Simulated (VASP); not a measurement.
Set up this calculation in VASP 6.6.1, as the native input.

```yaml
Task: single point
Functional: r2SCAN
Potentials_or_basis: VASP PAW PBE potentials, release 64 (Na_pv)
Cutoff: 520 eV
k_mesh: 12 × 12 × 8
Occupations: gaussian, width 0.15 eV
Spin: no spin polarisation
Dipole_correction: no
Further_INCAR_settings: ALGO = Normal; EDIFF = 1e-06; NBANDS = 14
```

The system is Na.

```
CELL_PARAMETERS angstrom
3.76700 0.00000 0.00000
-1.88350 3.26232 0.00000
0.00000 0.00000 6.15400
ATOMIC_POSITIONS crystal
Na 0.33333 0.66667 0.22563
Na 0.66667 0.33333 0.75000
```

This cell differs from its parent crystal: atom 1 (Na) moved by (+0.000, -0.150) A along [1 1 0] and z.

The input as run:

POSCAR

```
Na
1.0
    3.7670009976      0.0000000000      0.0000000000
   -1.8835004988      3.2623185600      0.0000000000
    0.0000000000      0.0000000000      6.1540000000
Na
2
Direct
    0.3333333333      0.6666666667      0.2256256094
    0.6666666667      0.3333333333      0.7500000000
```

INCAR.step1

```
SYSTEM = Na
  PREC = Accurate
  ENCUT = 520
  ISMEAR = 0
  SIGMA = 0.15
  LREAL = .FALSE.
  LASPH = .TRUE.
  NELM = 80
  NBANDS = 14
  GGA = PE
  ALGO = Normal
  EDIFF = 1E-4
  LWAVE = .TRUE.
  LCHARG = .FALSE.
```

INCAR.step2

```
SYSTEM = Na
  PREC = Accurate
  ENCUT = 520
  EDIFF = 1E-6
  ISMEAR = 0
  SIGMA = 0.15
  LREAL = .FALSE.
  LASPH = .TRUE.
  NELM = 80
  ALGO = Normal
  ISIF = 2
  LWAVE = .FALSE.
  LCHARG = .FALSE.
  METAGGA = R2SCAN
  LMIXTAU = .TRUE.
  NBANDS = 14
  ISTART = 1
```

KPOINTS

```
regular mesh
0
G
  12 12 8
  0 0 0
```

Potentials or basis: VASP PAW PBE potentials, release 64 (Na_pv).

Run with:

```sh
$ cat potpaw_PBE.64/Na_pv/POTCAR > POTCAR
$ cp INCAR.step1 INCAR
$ mpirun -np 1 vasp_std > vasp.out
$ cp INCAR.step2 INCAR
$ mpirun -np 1 vasp_std > vasp.out
```

It gave:

```
Pressure               : 0.1 GPa
Largest force          : 0.107 eV/Å
Band gap on the k mesh : zero (bands 7 and 8 overlap by 4.41 eV)
```

Caveat: the cell differs from its parent crystal (atom 1 (Na) moved by (+0.000, -0.150) A along [1 1 0] and z); the PAW data sets were made with another functional, which shifts forces and pressure a little.

It took 6 min on 1 thread of Intel(R) Xeon(R) Platinum 8259CL CPU @ 2.50GHz (Skylake/Cascade Lake), on a shared host, peak memory 0.25 GiB.
